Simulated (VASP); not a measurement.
# Cu3O2 (Fmm2) in VASP: single point with PBE

Aim: the single point of Cu3O2 with PBE.

Everything below comes from runs of VASP 6.6.1. Logs are shortened: lines on timing, memory, paths and dates and some standing lists are left out, and cuts for length are marked.

### 1 The cell of the first run

It takes space group Fmm2 (No. 42, orthorhombic). Conventional cell: a = 5.751 Å, b = 7.340 Å, c = 5.751 Å, α = 90.00°, β = 90.00°, γ = 90.00°. Within 2.4 Å of Cu (site symmetry 2) lie 2 O at 1.84 Å. Cu (site symmetry mm2) has 4 O at 1.96 to 2.11 Å within 2.6 Å. O (site symmetry m) has 4 Cu at 1.84 to 2.11 Å within 2.4 Å.

### 2 Single point, PBE (all O atoms moved -0.100 Å, as atom 4 along Cartesian [1 -1 0])

File INCAR:

```
PREC = Accurate
ENCUT = 520
EDIFF = 1E-6
ISMEAR = 0
SIGMA = 0.15
LREAL = False
LASPH = True
NELM = 80
ALGO = Normal
ISIF = 2
LWAVE = False
LCHARG = False
GGA = PE
NBANDS = 30
```

File KPOINTS:

```
regular mesh
0
Gamma
  16 16 16
```

File POSCAR:

```
Cu3O2
1.0
   -2.0333558518      2.0333558518      3.6697948022
    2.0333558518     -2.0333558518      3.6697948022
    2.0333558518      2.0333558518     -3.6697948022
Cu O
3 2
Direct
    0.2500000000      0.7500000000      0.5000000000
    0.7500000000      0.2500000000      0.5000000000
    0.0000000000      0.0000000000      0.0000000000
    0.0173876791      0.4826123209      0.5000000000
    0.5173876791     -0.0173876791      0.5000000000
```

Potentials or basis: VASP PAW PBE potentials, release 64 (Cu, O).

Run with:

```
$ cat potpaw_PBE.64/Cu/POTCAR potpaw_PBE.64/O/POTCAR > POTCAR
$ mpirun -np 1 vasp_std > vasp.out
```

OUTCAR:

```text
PREC = Accurate
   ENCUT = 520
   EDIFF = 1E-6
   ISMEAR = 0
   LREAL = False
   LASPH = True
   NELM = 80
   ISIF = 2
   GGA = PE

 ion  position               nearest neighbor table
   1  0.250  0.750  0.500-   4 1.84   5 1.84   3 2.74   3 2.74   3 2.74   3 2.74
   2  0.750  0.250  0.500-   4 1.84   5 1.84   3 2.74   3 2.74   3 2.74   3 2.74
   3  0.000  0.000  0.000-   4 1.96   5 1.96   5 2.11   4 2.11   2 2.74   2 2.74   1 2.74   2 2.74
                             1 2.74   2 2.74   1 2.74   1 2.74
   4  0.017  0.483  0.500-   1 1.84   2 1.84   3 1.96   3 2.11
   5  0.517  0.983  0.500-   1 1.84   2 1.84   3 1.96   3 2.11

  LATTYP: Found a body centered tetragonal cell.
 ALAT       =     4.0667117036
 C/A-ratio  =     1.8047971283

  Lattice vectors:

 A1 = (  -2.0333558518,   2.0333558518,   3.6697948022)
 A2 = (   2.0333558518,  -2.0333558518,   3.6697948022)
 A3 = (   2.0333558518,   2.0333558518,  -3.6697948022)

Analysis of symmetry for initial positions (statically):
=====================================================================
 Subroutine PRICEL returns:
 Original cell was already a primitive cell.

 Routine SETGRP: Setting up the symmetry group for a
 body centered tetragonal supercell.

 Subroutine GETGRP returns: Found  4 space group operations
 (whereof  4 operations were pure point group operations)
 out of a pool of 16 trial point group operations.

The static configuration has the point symmetry C_2v.

Analysis of symmetry for dynamics (positions and initial velocities):
=====================================================================
 Subroutine PRICEL returns:
 Original cell was already a primitive cell.

 Routine SETGRP: Setting up the symmetry group for a
 body centered tetragonal supercell.

 Subroutine GETGRP returns: Found  4 space group operations
 (whereof  4 operations were pure point group operations)
 out of a pool of 16 trial point group operations.

The dynamic configuration has the point symmetry C_2v.

 Subroutine INISYM returns: Found  4 space group operations
 (whereof  4 operations are pure point group operations),
 and found     1 'primitive' translations

----------------------------------------------------------------------------------------

                                     Primitive cell

  volume of cell :      60.6916

  direct lattice vectors                    reciprocal lattice vectors
    -2.033355852  2.033355852  3.669794802     0.000000000  0.245898916  0.136247400
     2.033355852 -2.033355852  3.669794802     0.245898916  0.000000000  0.136247400
     2.033355852  2.033355852 -3.669794802     0.245898916  0.245898916  0.000000000

  length of vectors
     4.662238296  4.662238296  4.662238296     0.281122093  0.281122093  0.347753582

  position of ions in fractional coordinates (direct lattice)
     0.250000000  0.750000000  0.500000000
     0.750000000  0.250000000  0.500000000
     0.000000000  0.000000000  0.000000000
     0.017387679  0.482612321  0.500000000
     0.517387679  0.982612321  0.500000000

  ion indices of the primitive-cell ions
   primitive index   ion index
                 1           1
                 2           2
                 3           3
                 4           4
                 5           5

----------------------------------------------------------------------------------------

 KPOINTS: regular mesh

Automatic generation of k-mesh.
 Grid dimensions read from file:
 generate k-points for:   16   16   16

 Generating k-lattice:

  Cartesian coordinates                     Fractional coordinates (reciprocal lattice)
     0.000000000  0.015368682  0.008515462     0.062500000  0.000000000  0.000000000
     0.015368682  0.000000000  0.008515462     0.000000000  0.062500000  0.000000000
     0.015368682  0.015368682  0.000000000     0.000000000  0.000000000  0.062500000

  Length of vectors
     0.017570131  0.017570131  0.021734599

  Shift w.r.t. Gamma in fractional coordinates (k-lattice)
     0.000000000  0.000000000  0.000000000

 Subroutine IBZKPT returns following result:
 ===========================================

 Found    621 irreducible k-points:

 Following reciprocal coordinates:
            Coordinates               Weight
  0.000000  0.000000  0.000000      1.000000
  0.062500 -0.000000  0.000000      8.000000
  0.125000 -0.000000  0.000000      8.000000
  0.187500 -0.000000  0.000000      8.000000
  0.250000 -0.000000  0.000000      8.000000
  0.312500 -0.000000  0.000000      8.000000
[... 16 lines left out ...]
 -0.000000  0.500000 -0.062500      8.000000
  0.500000  0.062500  0.000000      8.000000
 [... further k-points ...]
   k-points           NKPTS =    621   k-points in BZ     NKDIM =    621   number of bands    NBANDS=     30
   number of dos      NEDOS =    301   number of ions     NIONS =      5
   total plane-waves  NPLWV =  46656
   dimension x,y,z NGX =    36 NGY =   36 NGZ =   36
   dimension x,y,z NGXF=    72 NGYF=   72 NGZF=   72
   ions per type =               3   2
   NGX,Y,Z   is equivalent  to a cutoff of  12.84, 12.84, 12.84 a.u.
   NGXF,Y,Z  is equivalent  to a cutoff of  25.67, 25.67, 25.67 a.u.
 SYSTEM =  unknown system
   PREC   = accura    normal or accurate (medium, high low for compatibility)
   ISTART =      0    job   : 0-new  1-cont  2-samecut
   ICHARG =      2    charge: 1-file 2-atom 10-const
   ISPIN  =      1    spin polarized calculation?
   LNONCOLLINEAR =      F non collinear calculations
   LSORBIT =      F    spin-orbit coupling
   LASPH  =      T    aspherical Exc in radial PAW
   ENCUT  =  520.0 eV  38.22 Ry    6.18 a.u.   8.67  8.67  8.67*2*pi/ulx,y,z
   NELM   =     80;   NELMIN=  2; NELMDL= -5     # of ELM steps
   EDIFF  = 0.1E-05   stopping-criterion for ELM
   LREAL  =      F    real-space projection
   EDIFFG = 0.1E-04   stopping-criterion for IOM
   NSW    =      0    number of steps for IOM
   IBRION =     -1    ionic relax: 0-MD 1-quasi-New 2-CG
   NFREE  =      0    steps in history (QN), initial steepest desc. (CG)
   ISIF   =      2    stress and relaxation
   ISYM   =      2    0-nonsym 1-usesym 2-fastsym
   POTIM  = 0.5000    time-step for ionic-motion
   TEBEG  =    0.0;   TEEND  =   0.0 temperature during run
   PSTRESS=    0.0 pullay stress
   NELECT =      45.0000    total number of electrons
   NUPDOWN=      -1.0000    fix difference up-down
   EMIN   =  10.00;   EMAX   =-10.00  energy-range for DOS
   EFERMI =   0.00;   METHOD = LEGACY
   ISMEAR =     0;   SIGMA  =   0.15  broadening in eV -4-tet -1-fermi 0-gaus
   EFERMI_NEDOS =   21; number of points for ismear=-14 and -15
   IALGO  =     38    algorithm
   IMIX   =      4    mixing-type and parameters
     AMIX     =   0.40;   BMIX     =  1.00
     AMIX_MAG =   1.60;   BMIX_MAG =  1.00
  volume/ion in A,a.u.               =      12.14        81.91
  Fermi-wavevector in a.u.,A,eV,Ry     =   1.481731  2.800066 29.871971  2.195528
  Thomas-Fermi vector in A             =   2.595605
   LORBIT       =      0    0 simple, 1 ext, 2 COOP (PROOUT), +10 PAW based schemes
   GGA     = PE    functional components
   LHFCALC =     F    Hartree Fock is set to
   AEXX    =    0.0000 exact exchange contribution
   IVDW    =     0    specifies the selected vdW correction
   LEPSILON=     F    determine dielectric tensor
   LRPA    =     F    only Hartree local field effects (RPA)
 non-spin polarized calculation
 Gauss-broadening in eV      SIGMA  =   0.15
  energy-cutoff  :      520.00
  volume of cell :       60.69
 maximum number of plane-waves:      1677
   NGX = 17   NGY = 17   NGZ = 17

 number of electron      45.0000016 magnetization

 Free energy of the ion-electron system (eV)
  ---------------------------------------------------
  ext. energy  EPLUGINS =         0.00000000
  ---------------------------------------------------
  free energy    TOTEN  =       -22.67245687 eV

  energy without entropy =      -22.64757085  energy(sigma->0) =      -22.66001386

 E-fermi :   4.2849     XC(G=0): -11.1164

 val. band max:        4.2807000640   @ k =  -0.0625  -0.0625  -0.1250
 cond. band min:       4.2858124495   @ k =  -0.2500   0.1250   0.0625
 fundamental gap:      0.0051123855
 Fermi energy:         4.2849258838

 k-point     1 :       0.0000    0.0000    0.0000
  band No.  band energies     occupation
      1     -14.8152      2.00000
      2     -13.6303      2.00000
      3      -2.2297      2.00000
      4      -1.2199      2.00000
      5      -1.1963      2.00000
      6      -0.6902      2.00000
[... 22 lines left out ...]
     29      15.2766      0.00000
     30      15.4635      0.00000

 k-point     2 :       0.0625   -0.0000    0.0000
  band No.  band energies     occupation
      1     -14.8018      2.00000
      2     -13.6390      2.00000
      3      -2.2241      2.00000
      4      -1.2459      2.00000
      5      -1.1906      2.00000
      6      -0.7392      2.00000
[... 22 lines left out ...]
     29      15.0221      0.00000
     30      15.8091      0.00000

 k-point     3 :       0.1250   -0.0000    0.0000
  band No.  band energies     occupation
      1     -14.7626      2.00000
      2     -13.6652      2.00000
      3      -2.2072      2.00000
      4      -1.3422      2.00000
      5      -1.1505      2.00000
      6      -0.8553      2.00000
[... 22 lines left out ...]
     29      14.8260      0.00000
     30      16.2280      0.00000

 k-point     4 :       0.1875   -0.0000    0.0000
  band No.  band energies     occupation
      1     -14.6997      2.00000
      2     -13.7090      2.00000
      3      -2.1790      2.00000
      4      -1.4870      2.00000
      5      -1.0854      2.00000
      6      -0.9998      2.00000
[... 22 lines left out ...]
     29      14.8037      0.00000
     30      15.8411      0.00000

 k-point     5 :       0.2500   -0.0000    0.0000
  band No.  band energies     occupation
      1     -14.6163      2.00000
      2     -13.7695      2.00000
      3      -2.1398      2.00000
      4      -1.6541      2.00000
      5      -1.1665      2.00000
      6      -0.9858      2.00000
[... 22 lines left out ...]
     29      14.8869      0.00000
     30      15.1958      0.00000
[... 526 lines left out ...]
     29      13.9320      0.00000
     30      14.9088      0.00000

 k-point    22 :       0.4375    0.0625    0.0000
  band No.  band energies     occupation
      1     -14.2619      2.00000
      2     -14.0618      2.00000
      3      -2.0958      2.00000
      4      -1.9133      2.00000
      5      -1.6168      2.00000
      6      -0.6832      2.00000
[... 22 lines left out ...]
     29      13.5438      0.00000
     30      15.0385      0.00000

 k-point    23 :      -0.0000    0.5000   -0.0625
  band No.  band energies     occupation
      1     -14.2617      2.00000
      2     -14.0620      2.00000
      3      -2.0981      2.00000
      4      -1.9042      2.00000
      5      -1.6248      2.00000
      6      -0.6811      2.00000
[... 22 lines left out ...]
     29      13.5439      0.00000
     30      15.0418      0.00000

 k-point    24 :       0.5000    0.0625    0.0000
  band No.  band energies     occupation
      1     -14.2297      2.00000
      2     -14.0890      2.00000
      3      -2.1345      2.00000
      4      -1.9981      2.00000
      5      -1.5213      2.00000
      6      -0.6638      2.00000
[... 22 lines left out ...]
     29      13.3544      0.00000
     30      15.2384      0.00000

 [... further k-points ...]

------------------------ aborting loop because EDIFF is reached ----------------------------------------

  FORCE on cell =-STRESS in cart. coord.  units (eV):
  Direction    XX          YY          ZZ          XY          YZ          ZX
  --------------------------------------------------------------------------------------
  -------------------------------------------------------------------------------------
  Total        0.3946683      0.3946683      0.4976110      0.0326894      0.0000000      0.0000000
  in kB       10.4187176     10.4187176     13.1362683      0.8629572      0.0000000      0.0000000
  external PRESSURE =      11.3245678 kB  Pullay stress =       0.0000000 kB

 VOLUME and BASIS-vectors are now :
 -----------------------------------------------------------------------------
  energy-cutoff  :      520.00
  volume of cell :       60.69
      direct lattice vectors                 reciprocal lattice vectors
    -2.033355852  2.033355852  3.669794802     0.000000000  0.245898916  0.136247400
     2.033355852 -2.033355852  3.669794802     0.245898916  0.000000000  0.136247400
     2.033355852  2.033355852 -3.669794802     0.245898916  0.245898916  0.000000000

 POSITION                                       TOTAL-FORCE (eV/Angst)
 -----------------------------------------------------------------------------------
      2.03336     -0.00000      1.83490        -0.038295      0.038295      0.000000
     -0.00000      2.03336      1.83490        -0.038295      0.038295      0.000000
      0.00000      0.00000      0.00000        -0.496827      0.496827     -0.000000
      1.96265      0.07071      0.00000         0.505534     -0.067882      0.000000
      1.96265      0.07071      3.66979         0.067882     -0.505534     -0.000000
 -----------------------------------------------------------------------------------
    total drift:                               -0.000256      0.000256      0.000000

  FREE ENERGIE OF THE ION-ELECTRON SYSTEM (eV)
  ---------------------------------------------------
  free  energy   TOTEN  =       -22.6724568691 eV

  energy  without entropy=      -22.6475708529  energy(sigma->0) =      -22.66001386
```

Wall time 9.3 min (1 thread of Intel Xeon 6975P-C (Granite Rapids), shared host); peak memory 0.91 GiB.

What came out:

* Free energy: -22.6725 eV
* Pressure: 1.1 GPa
* Largest force: 0.703 eV/Å
* Band gap on the k mesh: zero (an odd number of electrons rules out a gap without spin polarisation)

Forces on the atoms (eV/Å):
```
Cu  -0.038  0.038  0.000
Cu  -0.038  0.038  0.000
Cu  -0.497  0.497  0.000
O    0.506 -0.068  0.000
O    0.068 -0.506  0.000
```

Caveat: the cell differs from its parent crystal (all O atoms moved -0.100 Å, as atom 4 along Cartesian [1 -1 0]).
